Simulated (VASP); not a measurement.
# PbSe (Fm-3m) in VASP: elastic constants with LDA

Aim: the elastic constants of PbSe with LDA.

Program: VASP 6.6.1. These are calculated values, not measurements. Logs are shortened: lines on timing, memory, paths and dates and some standing lists are left out, and cuts for length are marked.

## Step 1: The cell of the first run

The structure is cubic, space group Fm-3m (No. 225). The conventional cell has a = 6.042 Å, b = 6.042 Å, c = 6.042 Å, α = 90.00°, β = 90.00°, γ = 90.00°. Pb (site symmetry m-3m) has 6 Se at 3.02 Å within 4.0 Å. Se (site symmetry m-3m) has 6 Pb at 3.02 Å within 4.0 Å.

## Step 2: Elastic constants, LDA

INCAR reads:

```
PREC     = Accurate       # precision mode
ENCUT    = 600            # plane-wave cutoff, eV
EDIFF    = 1E-8           # SCF threshold, eV
ISMEAR   = -1             # smearing method
SIGMA    = 0.05           # smearing width, eV
LREAL    = F              # projectors in reciprocal space
LASPH    = T              # aspherical terms in the spheres
NELM     = 60             # most SCF steps
ALGO     = Normal         # electronic algorithm
ISIF     = 3              # what is computed and relaxed
LWAVE    = F              # write WAVECAR
LCHARG   = T              # write CHGCAR
GGA      = CA             # functional
NBANDS   = 17             # bands
IBRION   = 6              # ionic algorithm
NFREE    = 2            
POTIM    = 0.015          # step
NSW      = 1              # ionic steps
```

KPOINTS reads:

```
regular mesh
0
Gamma
  12 12 12
```

POSCAR reads:

```
PbSe
1.0
    0.0000000000      3.0207873187      3.0207873187
    3.0207873187      0.0000000000      3.0207873187
    3.0207873187      3.0207873187      0.0000000000
Pb Se
1 1
Direct
    0.0000000000      0.0000000000      0.0000000000
    0.5000000000      0.5000000000      0.5000000000
```

Potentials or basis: VASP PAW LDA potentials, release 64 (Pb_d, Se).

Started as:

```bash
> cat potpaw_LDA.64/Pb_d/POTCAR potpaw_LDA.64/Se/POTCAR > POTCAR
> mpirun -np 1 vasp_std > vasp.out
```

OUTCAR:

```text
PREC = Accurate
   ENCUT = 600
   EDIFF = 1E-8
   ISMEAR = -1
   LREAL = F
   LASPH = T
   NELM = 60
   ISIF = 3
   GGA = CA
   IBRION = 6
   NFREE = 2
   POTIM = 0.015
   NSW = 1

 ion  position               nearest neighbor table
   1  0.000  0.000  0.000-   2 3.02   2 3.02   2 3.02   2 3.02   2 3.02   2 3.02
   2  0.500  0.500  0.500-   1 3.02   1 3.02   1 3.02   1 3.02   1 3.02   1 3.02

  LATTYP: Found a face centered cubic cell.
 ALAT       =     6.0415746374

  Lattice vectors:

 A1 = (   0.0000000000,   3.0207873187,   3.0207873187)
 A2 = (   3.0207873187,   0.0000000000,   3.0207873187)
 A3 = (   3.0207873187,   3.0207873187,   0.0000000000)

Analysis of symmetry for initial positions (statically):
=====================================================================
 Subroutine PRICEL returns:
 Original cell was already a primitive cell.

 Routine SETGRP: Setting up the symmetry group for a
 face centered cubic supercell.

 Subroutine GETGRP returns: Found 48 space group operations
 (whereof 48 operations were pure point group operations)
 out of a pool of 48 trial point group operations.

The static configuration has the point symmetry O_h .

Analysis of symmetry for dynamics (positions and initial velocities):
=====================================================================
 Subroutine PRICEL returns:
 Original cell was already a primitive cell.

 Routine SETGRP: Setting up the symmetry group for a
 face centered cubic supercell.

 Subroutine GETGRP returns: Found 48 space group operations
 (whereof 48 operations were pure point group operations)
 out of a pool of 48 trial point group operations.

The dynamic configuration has the point symmetry O_h .

 Subroutine INISYM returns: Found 48 space group operations
 (whereof 48 operations are pure point group operations),
 and found     1 'primitive' translations

----------------------------------------------------------------------------------------

                                     Primitive cell

  volume of cell :      55.1303

  direct lattice vectors                    reciprocal lattice vectors
     0.000000000  3.020787319  3.020787319    -0.165519763  0.165519763  0.165519763
     3.020787319  0.000000000  3.020787319     0.165519763 -0.165519763  0.165519763
     3.020787319  3.020787319  0.000000000     0.165519763  0.165519763 -0.165519763

  length of vectors
     4.272038395  4.272038395  4.272038395     0.286688639  0.286688639  0.286688639

  position of ions in fractional coordinates (direct lattice)
     0.000000000  0.000000000  0.000000000
     0.500000000  0.500000000  0.500000000

  ion indices of the primitive-cell ions
   primitive index   ion index
                 1           1
                 2           2

----------------------------------------------------------------------------------------

 KPOINTS: regular mesh

Automatic generation of k-mesh.
 Grid dimensions read from file:
 generate k-points for:   12   12   12

 Generating k-lattice:

  Cartesian coordinates                     Fractional coordinates (reciprocal lattice)
    -0.013793314  0.013793314  0.013793314     0.083333333  0.000000000  0.000000000
     0.013793314 -0.013793314  0.013793314     0.000000000  0.083333333  0.000000000
     0.013793314  0.013793314 -0.013793314     0.000000000  0.000000000  0.083333333

  Length of vectors
[... 94 lines left out ...]
--------------------------------------- Ionic step        1  -------------------------------------------

 number of electron      19.9999998 magnetization

 Free energy of the ion-electron system (eV)
  ---------------------------------------------------
  ext. energy  EPLUGINS =         0.00000000
  ---------------------------------------------------
  free energy    TOTEN  =        -9.45704634 eV

  energy without entropy =       -9.45672087  energy(sigma->0) =       -9.45688361

------------------------ aborting loop because EDIFF is reached ----------------------------------------

  FORCE on cell =-STRESS in cart. coord.  units (eV):
  Direction    XX          YY          ZZ          XY          YZ          ZX
  --------------------------------------------------------------------------------------
  -------------------------------------------------------------------------------------
  Total        0.0530260      0.0530260      0.0530260      0.0000000      0.0000000      0.0000000
  in kB        1.5410220      1.5410220      1.5410220      0.0000000      0.0000000      0.0000000
  external PRESSURE =       1.5410220 kB  Pullay stress =       0.0000000 kB
[... 89 lines left out ...]
  FREE ENERGIE OF THE ION-ELECTRON SYSTEM (eV)
  ---------------------------------------------------
  free  energy   TOTEN  =        -9.4499603115 eV

  energy  without entropy=       -9.4496353282  energy(sigma->0) =       -9.44979782

 E-fermi :   5.2843     XC(G=0):  -9.9550

 val. band max:        5.2478976289   @ k =   0.5000   0.0000   0.0000
 cond. band min:       5.3201944597   @ k =   0.5000   0.0000   0.0000
 fundamental gap:      0.0722968308
 Fermi energy:         5.2842936642

 k-point     1 :       0.0000    0.0000    0.0000
  band No.  band energies     occupation
      1     -11.6091      2.00000
      2     -11.6026      2.00000
      3     -11.6026      2.00000
      4     -11.6016      2.00000
      5     -11.6001      2.00000
      6      -8.6053      2.00000
[... 459 lines left out ...]
      6      -7.3514      2.00000
[... 9 lines left out ...]
     16      14.5893      0.00000
     17      16.5329      0.00000

 [... further k-points ...]

[... ionic steps 4 to 14 ...]

--------------------------------------- Ionic step       15  -------------------------------------------

 number of electron      19.9999999 magnetization

------------------------ aborting loop because EDIFF is reached ----------------------------------------
[... 67 lines left out ...]
--------------------------------------- Ionic step       17  -------------------------------------------

 number of electron      19.9999998 magnetization

 Free energy of the ion-electron system (eV)
  ---------------------------------------------------
  ext. energy  EPLUGINS =         0.00000000
  ---------------------------------------------------
  free energy    TOTEN  =        -9.45697183 eV

  energy without entropy =       -9.45665778  energy(sigma->0) =       -9.45681480

 E-fermi :   5.4645     XC(G=0): -10.0228

 val. band max:        5.4382192227   @ k =   0.5000   0.0000   0.0000
 cond. band min:       5.4904201232   @ k =   0.5000   0.0000   0.0000
 fundamental gap:      0.0522009005
 Fermi energy:         5.4644794752

 k-point     1 :       0.0000    0.0000    0.0000
  band No.  band energies     occupation
      1     -11.4418      2.00000
      2     -11.4418      2.00000
      3     -11.4377      2.00000
      4     -11.4376      2.00000
      5     -11.4376      2.00000
      6      -8.5435      2.00000
[... 500 lines left out ...]
  FREE ENERGIE OF THE ION-ELECTRON SYSTEM (eV)
  ---------------------------------------------------
  free  energy   TOTEN  =        -9.4569718307 eV

  energy  without entropy=       -9.4566577750  energy(sigma->0) =       -9.45681480

 INTERNAL STRAIN TENSORS FROM STRAINED CELLS
 ============================================

 INTERNAL STRAIN TENSOR FOR ION    1 for displacements in x,y,z  (eV/Angst):
          X           Y           Z          XY          YZ          ZX
  --------------------------------------------------------------------------------
  x     0.00000    -0.00000     0.00000     0.00000    -0.00000     0.00000
  y     0.00000     0.00000     0.00000     0.00000    -0.00000    -0.00000
  z    -0.00000     0.00000     0.00000     0.00000    -0.00000     0.00000

 INTERNAL STRAIN TENSORS FROM DISPLACED ATOMS
 ============================================

 INTERNAL STRAIN TENSOR FOR ION    1 for displacements in x,y,z  (eV/Angst):
          X           Y           Z          XY          YZ          ZX
  --------------------------------------------------------------------------------
  x     0.00000     0.00000     0.00000     0.00000     0.00000     0.00000
  y     0.00000     0.00000     0.00000     0.00000     0.00000     0.00000
  z     0.00000     0.00000     0.00000     0.00000     0.00000     0.00000

 INTERNAL STRAIN TENSOR FOR ION    2 for displacements in x,y,z  (eV/Angst):
          X           Y           Z          XY          YZ          ZX
  --------------------------------------------------------------------------------
  x     0.00000     0.00000     0.00000     0.00000     0.00000     0.00000
  y     0.00000     0.00000     0.00000     0.00000     0.00000     0.00000
  z     0.00000     0.00000     0.00000     0.00000     0.00000     0.00000

 Eigenvectors and eigenvalues of the dynamical matrix
 ----------------------------------------------------

   1 f  =    1.681133 THz    10.562872 2PiTHz   56.076572 cm-1     6.952606 meV
             X         Y         Z           dx          dy          dz
      0.000000  0.000000  0.000000    -0.524104    0.000000    0.000000
      3.020787  3.020787  3.020787     0.851654    0.000000    0.000000
[... 21 lines left out ...]
   6 f/i=    0.002341 THz     0.014711 2PiTHz    0.078097 cm-1     0.009683 meV
             X         Y         Z           dx          dy          dz
      0.000000  0.000000  0.000000     0.000000    0.000000    0.851654
      3.020787  3.020787  3.020787     0.000000    0.000000    0.524104

--------------------------------------------------------------------------------------------------------

 ELASTIC MODULI CONTR FROM IONIC RELAXATION (kBar)
 Direction    XX          YY          ZZ          XY          YZ          ZX
 --------------------------------------------------------------------------------
 XX           0.0000      0.0000      0.0000      0.0000      0.0000      0.0000
 YY           0.0000      0.0000      0.0000      0.0000      0.0000      0.0000
 ZZ           0.0000      0.0000      0.0000      0.0000      0.0000      0.0000
 XY           0.0000      0.0000      0.0000      0.0000      0.0000      0.0000
 YZ           0.0000      0.0000      0.0000      0.0000      0.0000      0.0000
 ZX           0.0000      0.0000      0.0000      0.0000      0.0000      0.0000
 --------------------------------------------------------------------------------

 TOTAL ELASTIC MODULI (kBar)
 Direction    XX          YY          ZZ          XY          YZ          ZX
 --------------------------------------------------------------------------------
 XX        1529.2281    118.3013    118.3013      0.0000      0.0000     -0.0000
 YY         118.3013   1529.2281    118.3013     -0.0000      0.0000      0.0000
 ZZ         118.3013    118.3013   1529.2281     -0.0000      0.0000     -0.0000
 XY           0.0000     -0.0000     -0.0000    176.1856      0.0000      0.0000
 YZ           0.0000      0.0000      0.0000      0.0000    176.1856      0.0000
 ZX          -0.0000      0.0000     -0.0000      0.0000      0.0000    176.1856
 --------------------------------------------------------------------------------
```

Wall time 38 min (1 thread of AMD EPYC 9R45 (Zen 5), shared host); peak memory 0.84 GiB.

Results:

- Elastic constants C11, C12, C44: 153, 12, 18 GPa
- Voigt bulk modulus: 59 GPa
- Highest phonon frequency at Γ, LO-TO splitting left out: 56 cm⁻¹

Phonon frequencies in cm⁻¹ (negative: imaginary):
```
              q point     frequencies
(0.000, 0.000, 0.000)  0 0 0 56 56 56
```

Elastic tensor in Voigt notation (GPa, in the Cartesian axes of the cell as first typed):
```
153  12  12   0   0   0
 12 153  12   0   0   0
 12  12 153   0   0   0
  0   0   0  18   0   0
  0   0   0   0  18   0
  0   0   0   0   0  18
```

Clamped-ion elastic tensor (GPa):
```
153  12  12   0   0   0
 12 153  12   0   0   0
 12  12 153   0   0   0
  0   0   0  18   0   0
  0   0   0   0  18   0
  0   0   0   0   0  18
```

On the elastic constants: the cell is under a pressure of 0.15 GPa, the mean of the first three numbers on the first "in kB" line of OUTCAR. With IBRION = 6, VASP's tables follow a convention in which the nine constants of the upper-left block (C11, C12, …, C33) lack the cell's pressure, while stability, moduli and sound speeds follow from the slopes of stress against strain, which include it. So 0.15 GPa was added to those nine, and the others, such as C44, are unchanged. The table in the OUTCAR excerpt is as VASP printed it.

Caveat: spin-orbit coupling is left out, which moves the levels of the heavy elements.
